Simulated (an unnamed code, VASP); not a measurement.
One calculation of ZrSn2S3, two programs

File INCAR:

```
SYSTEM = ZrSn2S3
ALGO = Normal
EDIFF = 1E-6
EDIFFG = -0.01
ENCUT = 600
GGA = PE
IBRION = 2
ISIF = 3
ISMEAR = 0
LASPH = .TRUE.
LCHARG = .FALSE.
LREAL = .FALSE.
LWAVE = .FALSE.
NELM = 100
NSW = 100
PREC = Accurate
SIGMA = 0.1
```

Contents of KPOINTS:

```
k-points
0
G
  6 6 6
  0 0 0
```

File POSCAR:

```
ZrSn2S3
1.0
    3.4987264387      2.0199906512      3.3829655320
   -3.4987264387      2.0199906512      3.3829655320
    0.0000000000     -4.0399813025      3.3829655320
Zr Sn S
1 2 3
Direct
    0.0000000000      0.0000000000      0.0000000000
    0.6591240246      0.6591240246      0.6591240246
    0.3408759754      0.3408759754      0.3408759754
    0.0000000000      0.5000000000      0.0000000000
    0.5000000000      0.0000000000      0.0000000000
    0.0000000000      0.0000000000      0.5000000000
```

Input for the unnamed code:

```yaml
crystal:
  lattice:
    - [3.4987264387, 2.0199906512, 3.382965532]
    - [-3.4987264387, 2.0199906512, 3.382965532]
    - [0.0, -4.0399813025, 3.382965532]
  atoms:
    - { symbol: Zr, position: [0.0, 0.0, 0.0] }
    - { symbol: Sn, position: [0.6591240246, 0.6591240246, 0.6591240246] }
    - { symbol: Sn, position: [0.3408759754, 0.3408759754, 0.3408759754] }
    - { symbol: S, position: [0.0, 0.5, 0.0] }
    - { symbol: S, position: [0.5, 0.0, 0.0] }
    - { symbol: S, position: [0.0, 0.0, 0.5] }
basis:
  ecutwfc: 420
kpoints:
  mp_grid: { grid: [6, 6, 6] }
hamiltonian:
  xc: pbe
scf:
  occupations: { method: gaussian, width: 0.1 }
output:
  forces: true
  stress: true
  eigenvalues: true
relax:
  adjacent_minimum: "off"
  f_tol: 0.01
  max_steps: 80
  cell: { stress_tol: 0.05 }
```

Change from the starting cell: species swapped into the Sc2AlCo3 type (R-3m, No. 166).

Alike in both runs: task relaxation of cell and atoms; functional PBE; k mesh 6 × 6 × 6; occupations gaussian, width 0.1 eV; no spin polarisation.

|  | VASP | unnamed code |
| --- | --- | --- |
| version | VASP 6.6.1 | unnamed code |
| potentials or method | VASP PAW PBE potentials, release 64 (Zr_sv, Sn_d, S) | scalar-relativistic, plane waves, PAW |
| plane-wave cutoff (eV) | 600 | 420 |
| valence electrons in the cell | 58 | 58 |

|  | VASP | unnamed code | unnamed code less VASP |
| --- | --- | --- | --- |
| gap on the k mesh at the Fermi level, each at its own relaxed structure (eV) | none | none | - |
| relaxed volume (Å³/atom) | 24.00 | 24.00 | +0.001 |
| relaxed length of the cell vector where the two differ most in proportion (Å) | 5.274 | 5.274 | 0.0000 |

A gap of «none» marks a metal or a gap that the smearing closes.

Run times:

|  | unnamed code | VASP |
| --- | --- | --- |
| wall time | 30 s | not given |
| run on | 1 thread | 1 core |
| processor | Intel Xeon Platinum 8375C (Ice Lake) | Intel Xeon 6975P-C (Granite Rapids) |
| launch command | `dft run input.yaml --threads 1 --pin off --max-ram 2560MiB --backend cpu --events-out ev --progress --plain --runs-dir out` | `mpirun -np 1 vasp_std > vasp.out` |

Each time is that of a single run on a shared host, so it is rough. The unnamed code's time covers its whole relaxation, of 4 steps. The unnamed code was a development build.
